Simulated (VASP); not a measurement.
# Ba (Pm-3m) in VASP: a series of runs

The runs below take Ba through single point, with r2SCAN.

Program: VASP 6.6.1. These are calculated values, not measurements. Logs are shortened: lines on timing, memory, paths and dates and some standing lists are left out, and cuts for length are marked.

**1. The cell of the first run**

The structure is cubic, space group Pm-3m (No. 221). The conventional cell has a = 3.944 Å, b = 3.944 Å, c = 3.944 Å, α = 90.00°, β = 90.00°, γ = 90.00°. Within 5.2 Å of Ba (site symmetry m-3m) lie 6 Ba at 3.94 Å.

This isn't the form of Ba at room conditions, which is bcc.

**2. Single point, r2SCAN**

Input file POSCAR:

```
Ba
1.0
    3.9436639085      0.0000000000      0.0000000000
    0.0000000000      3.9436639085      0.0000000000
    0.0000000000      0.0000000000      3.9436639085
Ba
1
Direct
    0.0000000000      0.0000000000      0.0000000000
```

Input file INCAR.step1:

```
PREC     = Accurate       # precision mode
ENCUT    = 550            # plane-wave cutoff, eV
ISMEAR   = -1             # smearing method
SIGMA    = 0.1            # smearing width, eV
LREAL    = False          # projectors in reciprocal space
LASPH    = True           # aspherical terms in the spheres
NELM     = 120            # most SCF steps
NBANDS   = 11             # bands
GGA      = PE             # functional
ALGO     = Normal         # electronic algorithm
EDIFF    = 1E-5           # SCF threshold, eV
LWAVE    = True           # write WAVECAR
LCHARG   = False          # write CHGCAR
GGA_COMPAT= False
```

Input file INCAR.step2:

```
PREC     = Accurate       # precision mode
ENCUT    = 550            # plane-wave cutoff, eV
EDIFF    = 1E-6           # SCF threshold, eV
ISMEAR   = -1             # smearing method
SIGMA    = 0.1            # smearing width, eV
LREAL    = False          # projectors in reciprocal space
LASPH    = True           # aspherical terms in the spheres
NELM     = 120            # most SCF steps
ALGO     = Normal         # electronic algorithm
ISIF     = 2              # what is computed and relaxed
LWAVE    = False          # write WAVECAR
LCHARG   = False          # write CHGCAR
METAGGA  = R2SCAN         # meta-GGA
LMIXTAU  = True         
NBANDS   = 11             # bands
ISTART   = 1            
GGA_COMPAT= False
```

Input file KPOINTS:

```
regular mesh
0
Gamma
  7 7 7
```

Potentials or basis: VASP PAW PBE potentials, release 64 (Ba_sv).

Command:

```bash
> cat potpaw_PBE.64/Ba_sv/POTCAR > POTCAR
> cp INCAR.step1 INCAR
> mpirun -np 1 vasp_std > vasp.out
> cp INCAR.step2 INCAR
> mpirun -np 1 vasp_std > vasp.out
```

OUTCAR:

```text
PREC = Accurate
   ENCUT = 550
   EDIFF = 1E-6
   ISMEAR = -1
   LREAL = False
   LASPH = True
   NELM = 120
   ISIF = 2
   METAGGA = R2SCAN
   ISTART = 1

 ion  position               nearest neighbor table
   1  0.000  0.000  0.000-

  LATTYP: Found a simple cubic cell.
 ALAT       =     3.9436639085

  Lattice vectors:

 A1 = (   3.9436639085,   0.0000000000,   0.0000000000)
 A2 = (   0.0000000000,   3.9436639085,   0.0000000000)
 A3 = (   0.0000000000,   0.0000000000,   3.9436639085)

Analysis of symmetry for initial positions (statically):
=====================================================================
 Subroutine PRICEL returns:
 Original cell was already a primitive cell.

 Routine SETGRP: Setting up the symmetry group for a
 simple cubic supercell.

 Subroutine GETGRP returns: Found 48 space group operations
 (whereof 48 operations were pure point group operations)
 out of a pool of 48 trial point group operations.

The static configuration has the point symmetry O_h .

Analysis of symmetry for dynamics (positions and initial velocities):
=====================================================================
 Subroutine PRICEL returns:
 Original cell was already a primitive cell.

 Routine SETGRP: Setting up the symmetry group for a
 simple cubic supercell.

 Subroutine GETGRP returns: Found 48 space group operations
 (whereof 48 operations were pure point group operations)
 out of a pool of 48 trial point group operations.

The dynamic configuration has the point symmetry O_h .

 Subroutine INISYM returns: Found 48 space group operations
 (whereof 48 operations are pure point group operations),
 and found     1 'primitive' translations

----------------------------------------------------------------------------------------

                                     Primitive cell

  volume of cell :      61.3338

  direct lattice vectors                    reciprocal lattice vectors
     3.943663909  0.000000000  0.000000000     0.253571304  0.000000000  0.000000000
     0.000000000  3.943663909  0.000000000     0.000000000  0.253571304  0.000000000
     0.000000000  0.000000000  3.943663909     0.000000000  0.000000000  0.253571304

  length of vectors
     3.943663909  3.943663909  3.943663909     0.253571304  0.253571304  0.253571304

  position of ions in fractional coordinates (direct lattice)
     0.000000000  0.000000000  0.000000000

  ion indices of the primitive-cell ions
   primitive index   ion index
                 1           1

----------------------------------------------------------------------------------------

 KPOINTS: regular mesh

Automatic generation of k-mesh.
 Grid dimensions read from file:
 generate k-points for:    7    7    7

 Generating k-lattice:

  Cartesian coordinates                     Fractional coordinates (reciprocal lattice)
     0.036224472  0.000000000  0.000000000     0.142857143  0.000000000  0.000000000
     0.000000000  0.036224472  0.000000000     0.000000000  0.142857143  0.000000000
     0.000000000  0.000000000  0.036224472     0.000000000  0.000000000  0.142857143

  Length of vectors
     0.036224472  0.036224472  0.036224472

  Shift w.r.t. Gamma in fractional coordinates (k-lattice)
     0.000000000  0.000000000  0.000000000

 Subroutine IBZKPT returns following result:
 ===========================================

 Found     20 irreducible k-points:

 Following reciprocal coordinates:
            Coordinates               Weight
  0.000000  0.000000  0.000000      1.000000
  0.142857  0.000000  0.000000      6.000000
  0.285714  0.000000  0.000000      6.000000
  0.428571  0.000000  0.000000      6.000000
  0.142857  0.142857  0.000000     12.000000
  0.285714  0.142857  0.000000     24.000000
[... 12 lines left out ...]
  0.428571  0.428571  0.285714     24.000000
  0.428571  0.428571  0.428571      8.000000
   k-points           NKPTS =     20   k-points in BZ     NKDIM =     20   number of bands    NBANDS=     11
   number of dos      NEDOS =    301   number of ions     NIONS =      1
   total plane-waves  NPLWV =  27000
   dimension x,y,z NGX =    30 NGY =   30 NGZ =   30
   dimension x,y,z NGXF=    60 NGYF=   60 NGZF=   60
   ions per type =               1
   NGX,Y,Z   is equivalent  to a cutoff of  12.65, 12.65, 12.65 a.u.
   NGXF,Y,Z  is equivalent  to a cutoff of  25.29, 25.29, 25.29 a.u.
 SYSTEM =  unknown system
   PREC   = accura    normal or accurate (medium, high low for compatibility)
   ISTART =      1    job   : 0-new  1-cont  2-samecut
   ICHARG =      0    charge: 1-file 2-atom 10-const
   ISPIN  =      1    spin polarized calculation?
   LNONCOLLINEAR =      F non collinear calculations
   LSORBIT =      F    spin-orbit coupling
   LASPH  =      T    aspherical Exc in radial PAW
   ENCUT  =  550.0 eV  40.42 Ry    6.36 a.u.   7.54  7.54  7.54*2*pi/ulx,y,z
   NELM   =    120;   NELMIN=  2; NELMDL=  0     # of ELM steps
   EDIFF  = 0.1E-05   stopping-criterion for ELM
   LREAL  =      F    real-space projection
   EDIFFG = 0.1E-04   stopping-criterion for IOM
   NSW    =      0    number of steps for IOM
   IBRION =     -1    ionic relax: 0-MD 1-quasi-New 2-CG
   NFREE  =      0    steps in history (QN), initial steepest desc. (CG)
   ISIF   =      2    stress and relaxation
   ISYM   =      2    0-nonsym 1-usesym 2-fastsym
   POTIM  = 0.5000    time-step for ionic-motion
   TEBEG  =    0.0;   TEEND  =   0.0 temperature during run
   PSTRESS=    0.0 pullay stress
   NELECT =      10.0000    total number of electrons
   NUPDOWN=      -1.0000    fix difference up-down
   EMIN   =  10.00;   EMAX   =-10.00  energy-range for DOS
   EFERMI =   0.00;   METHOD = LEGACY
   ISMEAR =    -1;   SIGMA  =   0.10  broadening in eV -4-tet -1-fermi 0-gaus
   EFERMI_NEDOS =   21; number of points for ismear=-14 and -15
   IALGO  =     38    algorithm
   IMIX   =      4    mixing-type and parameters
     AMIX     =   0.40;   BMIX     =  1.00
     AMIX_MAG =   1.60;   BMIX_MAG =  1.00
  volume/ion in A,a.u.               =      61.33       413.90
  Fermi-wavevector in a.u.,A,eV,Ry     =   0.894352  1.690079 10.882820  0.799865
  Thomas-Fermi vector in A             =   2.016546
   LORBIT       =      0    0 simple, 1 ext, 2 COOP (PROOUT), +10 PAW based schemes
   METAGGA = R2SCAN    functional components
   LHFCALC =     F    Hartree Fock is set to
   AEXX    =    0.0000 exact exchange contribution
   IVDW    =     0    specifies the selected vdW correction
   LEPSILON=     F    determine dielectric tensor
   LRPA    =     F    only Hartree local field effects (RPA)
 non-spin polarized calculation
  energy-cutoff  :      550.00
  volume of cell :       61.33
 maximum number of plane-waves:      1813
 NGX is ok and might be reduce to    30

 number of electron      10.0000000 magnetization

 Free energy of the ion-electron system (eV)
  ---------------------------------------------------
  ext. energy  EPLUGINS =         0.00000000
  ---------------------------------------------------
  free energy    TOTEN  =       -26.19643215 eV

  energy without entropy =      -26.17544324  energy(sigma->0) =      -26.18593770

 E-fermi :   1.7667     XC(G=0):  -7.9006

 val. band max:        1.6360150499   @ k =   0.4286   0.4286   0.4286
 cond. band min:       1.8827093604   @ k =   0.4286   0.4286   0.4286
 fundamental gap:      0.2466943105
 Fermi energy:         1.7666650404

 k-point     1 :       0.0000    0.0000    0.0000
  band No.  band energies     occupation
      1     -28.4897      2.00000
      2     -12.9096      2.00000
      3     -12.9096      2.00000
      4     -12.9096      2.00000
      5      -0.9273      2.00000
      6       1.9572      0.25905
      7       1.9572      0.25905
      8       6.9043      0.00000
      9       6.9043      0.00000
     10       6.9043      0.00000
     11       9.8620      0.00000

 k-point     2 :       0.1429    0.0000    0.0000
  band No.  band energies     occupation
      1     -28.4780      2.00000
      2     -13.0570      2.00000
      3     -12.8967      2.00000
      4     -12.8967      2.00000
      5      -0.6157      2.00000
      6       2.0596      0.10146
      7       2.2606      0.01421
      8       6.2158      0.00000
      9       6.2158      0.00000
     10       6.9524      0.00000
     11       8.7385      0.00000

 k-point     3 :       0.2857    0.0000    0.0000
  band No.  band energies     occupation
      1     -28.4516      2.00000
      2     -13.3688      2.00000
      3     -12.8675      2.00000
      4     -12.8675      2.00000
      5       0.1428      2.00000
      6       2.3148      0.00829
      7       2.7951      0.00007
      8       5.2315      0.00000
      9       5.2315      0.00000
     10       7.0648      0.00000
     11       7.7673      0.00000

 k-point     4 :       0.4286    0.0000    0.0000
  band No.  band energies     occupation
      1     -28.4301      2.00000
      2     -13.6025      2.00000
      3     -12.8438      2.00000
      4     -12.8438      2.00000
      5       1.0028      1.99904
      6       2.5530      0.00077
      7       2.6077      0.00045
      8       4.6581      0.00000
      9       4.6581      0.00000
     10       7.1598      0.00000
     11       8.5079      0.00000
[... 183 lines left out ...]
 k-point    18 :       0.4286    0.2857    0.2857
  band No.  band energies     occupation
      1     -28.3570      2.00000
      2     -13.4726      2.00000
      3     -13.2317      2.00000
      4     -13.2116      2.00000
      5       1.4556      1.91469
      6       2.5591      0.00072
      7       2.8552      0.00004
      8       4.8468      0.00000
      9       5.1799      0.00000
     10       6.9547      0.00000
     11       8.4674      0.00000

 k-point    19 :       0.4286    0.4286    0.2857
  band No.  band energies     occupation
      1     -28.3367      2.00000
      2     -13.4390      2.00000
      3     -13.4347      2.00000
      4     -13.1911      2.00000
      5       1.2998      1.98141
      6       2.4179      0.00297
      7       2.5103      0.00118
      8       5.0596      0.00000
      9       7.0638      0.00000
     10       7.4444      0.00000
     11       7.5101      0.00000

 k-point    20 :       0.4286    0.4286    0.4286
  band No.  band energies     occupation
      1     -28.3166      2.00000
      2     -13.4063      2.00000
      3     -13.4005      2.00000
      4     -13.4005      2.00000
      5       1.6360      1.57385
      6       1.8827      0.47717
      7       1.8827      0.47717
      8       6.3061      0.00000
      9       7.3011      0.00000
     10       7.3011      0.00000
     11       8.1804      0.00000

------------------------ aborting loop because EDIFF is reached ----------------------------------------

  FORCE on cell =-STRESS in cart. coord.  units (eV):
  Direction    XX          YY          ZZ          XY          YZ          ZX
  --------------------------------------------------------------------------------------
  -------------------------------------------------------------------------------------
  Total       -0.0074958     -0.0074958     -0.0074958     -0.0000000     -0.0000000      0.0000000
  in kB       -0.1958071     -0.1958071     -0.1958071     -0.0000000     -0.0000000      0.0000000
  external PRESSURE =      -0.1958071 kB  Pullay stress =       0.0000000 kB

 VOLUME and BASIS-vectors are now :
 -----------------------------------------------------------------------------
  energy-cutoff  :      550.00
  volume of cell :       61.33
      direct lattice vectors                 reciprocal lattice vectors
     3.943663909  0.000000000  0.000000000     0.253571304  0.000000000  0.000000000
     0.000000000  3.943663909  0.000000000     0.000000000  0.253571304  0.000000000
     0.000000000  0.000000000  3.943663909     0.000000000  0.000000000  0.253571304

 POSITION                                       TOTAL-FORCE (eV/Angst)
 -----------------------------------------------------------------------------------
      0.00000      0.00000      0.00000         0.000000      0.000000      0.000000
 -----------------------------------------------------------------------------------
    total drift:                                0.000000      0.000000     -0.000000

  FREE ENERGIE OF THE ION-ELECTRON SYSTEM (eV)
  ---------------------------------------------------
  free  energy   TOTEN  =       -26.1964321531 eV

  energy  without entropy=      -26.1754432375  energy(sigma->0) =      -26.18593770
```

It took 62 s on 1 thread of Intel Xeon 8481C, shared host; peak memory 0.17 GiB.

What came out:

| Item | Value |
| --- | --- |
| Free energy | -26.1964 eV |
| Pressure | 0.0 GPa |

Caveat: the PAW data sets were made with another functional, which shifts forces and pressure a little; spin-orbit coupling is left out, which moves the levels of the heavy elements.

[end of part 1 of 2]
